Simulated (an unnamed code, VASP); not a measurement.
**Ta: VASP beside the unnamed code**

The input INCAR:

```
PREC = Accurate
ENCUT = 520
EDIFF = 1E-7
ISMEAR = -1
SIGMA = 0.1
LREAL = False
LASPH = True
NELM = 80
ALGO = Normal
ISIF = 2
LWAVE = False
LCHARG = False
GGA = CA
NBANDS = 12
```

File KPOINTS:

```
Automatic mesh
0
Gamma
  20 20 20
```

The input POSCAR:

```
Ta
1.0
   -1.6276710318      1.6276710318      1.6276710318
    1.6276710318     -1.6276710318      1.6276710318
    1.6276710318      1.6276710318     -1.6276710318
Ta
1
Direct
    0.0000000000      0.0000000000      0.0000000000
```

Input for the unnamed code:

```yaml
crystal:
  lattice:
    - [-1.6276710318, 1.6276710318, 1.6276710318]
    - [1.6276710318, -1.6276710318, 1.6276710318]
    - [1.6276710318, 1.6276710318, -1.6276710318]
  atoms:
    - { symbol: Ta, position: [0.0, 0.0, 0.0] }
hamiltonian:
  xc: lda
  pseudopotentials:
    kind: paw
    paw:
      Ta: "pseudopotentials/Ta.paw"
basis:
  ecutwfc: 420
  fft_grid_basis: typed
kpoints:
  mp_grid: { grid: [20, 20, 20], shift: [0, 0, 0] }
magnetization:
  spin_polarized: false
scf:
  occupations: { method: fermi_dirac, width: 0.1 }
  lower_state_search: "off"
output:
  stress: true
  write_density: true
  write_potential: true
  elf: true
  volumetric_format: npy
```

Alike in both runs: task single point; functional LDA; k mesh 20 × 20 × 20; occupations fermi-dirac, width 0.1 eV; no spin polarisation.

|  | VASP | unnamed code |
| --- | --- | --- |
| version | VASP 6.6.1 | unnamed code |
| potentials or method | VASP PAW LDA potentials, release 64 (Ta_pv), cutoff 520 eV | plane waves (420 eV) with PAW, scalar-relativistic |
| valence electrons in the cell | 11 | 13 |

|  | VASP | unnamed code | unnamed code less VASP |
| --- | --- | --- | --- |
| pressure (GPa) | 0.7 | -0.1 | -0.85 |

LDA's correlation is that of Perdew and Zunger in VASP and of Perdew and Wang (1992) in the unnamed code. VASP's potentials hold 11 valence electrons a cell and the unnamed code's 13, so a difference there can come from the potentials and not from the codes.

Neither program's run includes spin-orbit coupling.

Cost of the runs:

|  | VASP | unnamed code |
| --- | --- | --- |
| wall time | not given | 2 s |
| run on | 1 core | 2 threads |
| processor | Intel Xeon 6975P-C | Arm Neoverse V1 |
| launch command | `mpirun -np 1 vasp_std > vasp.out` | `dft run input.yaml --threads 2 --pin off --max-ram 5120MiB --backend cpu --events-out ev --progress --plain --runs-dir out` |

Each time is that of a single run on a host shared with other jobs, which can slow it. A run may also have computed things that aren't shown. The unnamed code was a development build. These times show the scale of the cost.
